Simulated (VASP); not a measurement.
Here is a VASP 6.6.1 calculation.

File INCAR:

```
ALGO     = Normal         # electronic algorithm
EDIFF    = 1E-6           # SCF threshold, eV
ENCUT    = 600            # plane-wave cutoff, eV
GGA      = CA             # functional
GGA_COMPAT= False        
ISIF     = 2              # what is computed and relaxed
ISMEAR   = 0              # smearing method
LASPH    = True           # aspherical terms in the spheres
LCHARG   = False          # write CHGCAR
LREAL    = False          # projectors in reciprocal space
LWAVE    = False          # write WAVECAR
NBANDS   = 11             # bands
NELM     = 120            # most SCF steps
PREC     = Accurate       # precision mode
SIGMA    = 0.05           # smearing width, eV
```

The input KPOINTS:

```
k-points
0
Gamma
  12 12 12
```

File POSCAR:

```
BN
1.0
    0.0000000000      1.7656330851      1.7656330851
    1.7656330851      0.0000000000      1.7656330851
    1.8641554113      1.8641554113     -0.0985223262
B N
1 1
Direct
    0.0000000000      0.0000000000      0.0000000000
    0.7500000000      0.7500000000      0.7500000000
```

Potentials or basis: VASP PAW LDA potentials, release 64 (B, N).

Command:

```sh
$ cat potpaw_LDA.64/B/POTCAR potpaw_LDA.64/N/POTCAR > POTCAR
$ mpirun -np 1 vasp_std > vasp.out
```

Q: What does it give for the pressure?

A: -11.0 GPa.

Q: Estimate the largest force.

A: 0.195 eV/Å.

Q: Estimate the band gap on the k mesh.

A: 4.04 eV (least direct gap 6.29 eV).

Stress tensor (GPa, compression positive):
```
-10.96 -22.42  22.42
-22.42 -10.96  22.42
 22.42  22.42 -10.96
```

Caveat: the cell stands under tension. A k mesh can miss the band edges.

The LDA single point behind this (2 atoms in its input) took 13 s of wall time on one MPI rank of Intel Xeon Platinum 8375C (Ice Lake). The host was shared with other jobs, which can slow a run.
